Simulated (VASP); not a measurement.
**TaC: single point with revPBE**

The system is TaC.

```
Ta C
1.0
     0.00000    2.26660    2.26660
     2.26660    0.00000    2.26660
     2.26660    2.26660    0.00000
Ta C
1 1
Direct
  0.00000 0.00000 0.00000
  0.50000 0.50000 0.50000
```

- Program: VASP 6.6.1
- Task: single point
- Functional: revPBE
- Potentials or basis: VASP PAW PBE potentials, release 64 (Ta_sv_GW, C)
- Cutoff: 700 eV
- k mesh: 10 × 10 × 10
- Occupations: fermi-dirac, width 0.05 eV
- Spin: no spin polarisation

The pressure is -8.8 GPa and the band gap on the k mesh is zero (an odd number of electrons rules out a gap without spin polarisation).

Levels at points of the mesh, in eV from the Fermi level:
```
           k point  band 5  band 6  band 7  band 8  band 9  band 10  band 11  band 12  band 13  band 14
(0.00, 0.00, 0.00)  -14.45   -1.20   -1.20   -1.20   -0.43    -0.43    -0.43     0.64     0.64     5.96
(0.50, 0.00, 0.00)  -10.37   -8.36   -5.17   -5.17    2.56     2.56     3.47     5.18     9.38     9.38
(0.50, 0.50, 0.00)  -12.39   -4.56   -4.21   -1.73   -1.73     2.45     3.83     3.83     6.35     7.42
```

Wall time 51 s on 1 thread of Intel(R) Xeon(R) Platinum 8375C CPU @ 2.90GHz (Ice Lake), on a shared host, peak memory 0.18 GiB.

Caveat: the cell stands under tension; the PAW data sets were made with another functional, which shifts forces and pressure a little; spin-orbit coupling is left out, which moves the levels of the heavy elements; an odd number of electrons without spin polarisation forces a metal; a magnetic or distorted state may lie lower.
